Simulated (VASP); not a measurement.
Set up this calculation in VASP 6.6.1, as the native input.

```yaml
Task: single point
Functional: PBE
Potentials_or_basis: VASP PAW PBE potentials, release 64 (C)
Cutoff: 600 eV
k_mesh: 4 × 4 × 4
Occupations: gaussian, width 0.1 eV
Spin: no spin polarisation
Dipole_correction: no
Further_INCAR_settings: ALGO = Normal; EDIFF = 1e-06; NBANDS = 31
```

The structure of C lies in POSCAR:

```
C
1.0
    0.0000000000      3.3466327938      3.3466327938
    3.3466327938      0.0000000000      3.3466327938
    3.3466327938      3.3466327938      0.0000000000
C
10
Direct
    0.2500000000      0.2500000000      0.2500000000
    0.8823744030      0.8823744030      0.8823744030
    0.8823744030      0.8823744030      0.3528767910
    0.8823744030      0.3528767910      0.8823744030
    0.3528767910      0.8823744030      0.8823744030
    0.6471232090      0.1176255970      0.1176255970
    0.1176255970      0.1176255970      0.6471232090
    0.1176255970      0.6471232090      0.1176255970
    0.1176255970      0.1176255970      0.1176255970
    0.7500000000      0.7500000000      0.7500000000
```

The cell was generated, and may not be a known phase.

One way to write it, as run:

INCAR

```
SYSTEM = C
PREC     = Accurate       ! precision mode
ENCUT    = 600            ! plane-wave cutoff, eV
EDIFF    = 1E-6           ! SCF threshold, eV
ISMEAR   = 0              ! smearing method
SIGMA    = 0.1            ! smearing width, eV
LREAL    = .FALSE.        ! projectors in reciprocal space
LASPH    = .TRUE.         ! aspherical terms in the spheres
NELM     = 120            ! most SCF steps
ALGO     = Normal         ! electronic algorithm
ISIF     = 2              ! what is computed and relaxed
LWAVE    = .FALSE.        ! write WAVECAR
LCHARG   = .FALSE.        ! write CHGCAR
GGA      = PE             ! functional
NBANDS   = 31             ! bands
GGA_COMPAT= .FALSE.
```

KPOINTS

```
Automatic mesh
0
G
  4 4 4
  0 0 0
```

Potentials or basis: VASP PAW PBE potentials, release 64 (C).

The run is started by

```bash
$ cat potpaw_PBE.64/C/POTCAR > POTCAR
$ mpirun -np 1 vasp_std > vasp.out
```

It gave:

```yaml
Pressure: 0.2 GPa
Largest_force: 0.003 eV/Å
Band_gap_on_the_k_mesh: 2.23 eV (least direct gap 3.47 eV)
```

It took 31 s on 1 thread of Intel Xeon 8481C, with other jobs on the host, peak memory 0.22 GiB.
